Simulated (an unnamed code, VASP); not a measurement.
# One calculation of GaF, two programs

The input INCAR:

```
SYSTEM = GaF
ALGO     = Normal         ! electronic algorithm
EDIFF    = 1E-6           ! SCF threshold, eV
ENCUT    = 600            ! plane-wave cutoff, eV
GGA      = PE             ! functional
GGA_COMPAT= .FALSE.      
ISIF     = 2              ! what is computed and relaxed
ISMEAR   = -1             ! smearing method
LASPH    = .TRUE.         ! aspherical terms in the spheres
LCHARG   = .FALSE.        ! write CHGCAR
LREAL    = .FALSE.        ! projectors in reciprocal space
LWAVE    = .FALSE.        ! write WAVECAR
NBANDS   = 17             ! bands
NELM     = 120            ! most SCF steps
PREC     = Accurate       ! precision mode
SIGMA    = 0.05           ! smearing width, eV
```

File KPOINTS:

```
k-points
0
G
  9 9 9
  0 0 0
```

POSCAR

```
GaF
1.0
    0.0000000000      2.5769602800      2.5769602800
    2.5769602800      0.0000000000      2.5769602800
    2.5769602800      2.5769602800      0.0000000000
Ga F
1 1
Direct
    0.2490470000      0.2369420000      0.2542170000
   -0.0037110000     -0.0095250000      0.0075270000
```

The input input.yaml:

```yaml
crystal:
  lattice:
    - [0.0, 2.57696028, 2.57696028]
    - [2.57696028, 0.0, 2.57696028]
    - [2.57696028, 2.57696028, 0.0]
  atoms:
    - { symbol: Ga, position: [0.249047, 0.236942, 0.254217] }
    - { symbol: F, position: [-0.003711, -0.009525, 0.007527] }
kpoints:
  mp_grid: { grid: [9, 9, 9] }
scf:
  occupations: { method: fermi_dirac, width: 0.05 }
hamiltonian:
  xc: pbe
  pseudopotentials: { kind: all_electron, lapw: { basis_error: 0.001 } }
output:
  forces: true
  stress: true
  eigenvalues: true
  populations: true
```

Change from the starting cell: atoms moved at random, drawn with an rms of 0.05 Å.

Alike in both runs: task single point; functional PBE; k mesh 9 × 9 × 9; occupations fermi-dirac, width 0.05 eV; no spin polarisation.

```csv
,VASP,unnamed code
version,VASP 6.6.1,unnamed code
potentials or method,"VASP PAW PBE potentials, release 64 (Ga_d, F), cutoff 600 eV","all-electron LAPW, scalar-relativistic"
```

The unnamed code gave:

* gap on the k mesh at the Fermi level (eV): 1.00
* least direct gap on the mesh (eV): 1.01
* pressure (GPa): 14.5
* traceless stress, the component that is largest in VASP (GPa): 0.34
* rms of the force components (eV/Å): 0.016

Task: Estimate VASP's values.

Result: gap on the k mesh at the Fermi level (eV): 1.00; least direct gap on the mesh (eV): 1.00; pressure (GPa): 14.5; traceless stress, the component that is largest in VASP (GPa): 0.36; rms of the force components (eV/Å): 0.018.

Atom by atom the forces differ by 0.002 eV/Å (rms over components). The unnamed code ran all-electron here, and VASP with PAW potentials.

Run times:

|  | VASP | unnamed code |
| --- | --- | --- |
| wall time | not given | 132 s |
| run on | 1 core | 1 thread |
| processor | Intel Xeon Platinum 8259CL (Skylake/Cascade Lake) | Arm Neoverse V2 |
| launch command | `mpirun -np 1 vasp_std > vasp.out` | `dft run input.yaml --threads 1 --pin off --max-ram 3072MiB --backend cpu --events-out ev --progress --plain --runs-dir out` |

Each time is that of a single run on a host shared with other jobs, which can slow it. A run may also have computed things that aren't shown. The unnamed code was a development build.
